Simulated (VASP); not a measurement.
Input of a VASP 6.6.1 run:

INCAR

```
ALGO = Normal
EDIFF = 1E-7
ENCUT = 520
GGA = PS
ISIF = 2
ISMEAR = -1
LASPH = T
LCHARG = F
LREAL = F
LWAVE = F
NBANDS = 86
NELM = 100
PREC = Accurate
SIGMA = 0.05
```

Contents of KPOINTS:

```
k-points
0
Gamma
  3 2 3
```

Contents of POSCAR:

```
LiZn12
1.0
    5.3200000000      0.0000000000      0.0000000000
   -3.9900000000      6.9108830000      0.0000000000
    0.0000000000      0.0000000000      4.9369600000
Zn Li
12 1
Direct
   -0.0603417135      0.0760105474      0.0749449054
    0.1737636012      0.1639153781      0.6108617449
   -0.0326312217      0.5295994738     -0.0129836985
    0.2302195965      0.6432752515      0.4597566114
   -0.7005396984      0.4084282718      0.2490196396
    0.3444212749      0.9660704717      0.2800103708
    0.6904636173     -0.0270008912     -0.3871613300
    0.8041964067      0.3315350585      0.5561722193
    0.5310549919      0.2101033978     -0.0228480684
    0.5274978862      0.4821525701      0.6929162886
    0.5088663123      0.7333505718     -0.0418476147
    0.7916974814      0.7477770930      0.4336474268
    1.1781147065      0.8667343956      0.8636893959
```

Potentials or basis: VASP PAW PBE potentials, release 64 (Zn, Li_sv).

Run with:

```console
$ cat potpaw_PBE.64/Zn/POTCAR potpaw_PBE.64/Li_sv/POTCAR > POTCAR
$ mpirun -np 1 vasp_std > vasp.out
```

Question: Predict the band gap on the k mesh.

Answer: Zero (an odd number of electrons rules out a gap without spin polarisation).

Question: Predict the largest force.

Answer: 2.217 eV/Å.

Forces on the atoms (eV/Å):
```
Zn  -0.059 -0.166  0.591
Zn   0.829 -0.331 -0.713
Zn   0.081 -0.110  0.708
Zn  -0.685  1.012  0.580
Zn   0.489 -0.401 -1.334
Zn  -0.050 -0.488  1.372
Zn  -1.788  0.560  0.345
Zn   0.532 -0.869 -1.240
Zn  -0.064  0.628  0.135
Zn  -0.022 -0.011  1.619
Zn   0.294 -0.175  1.044
Zn   1.285  0.486 -1.739
Li  -0.842 -0.136 -1.368
```

Caveat: the k points lie up to 0.45 Å⁻¹ apart, too coarse for converged energies and pressures of a metal; the atoms stand as in a frame of molecular dynamics; the PAW data sets were made with another functional, which shifts forces and pressure a little.

The PBEsol single point behind this (13 atoms in its input) took 3 min (wall time) on one MPI rank of AMD EPYC 9R45 (Zen 5). The host was shared, so the time is rough.
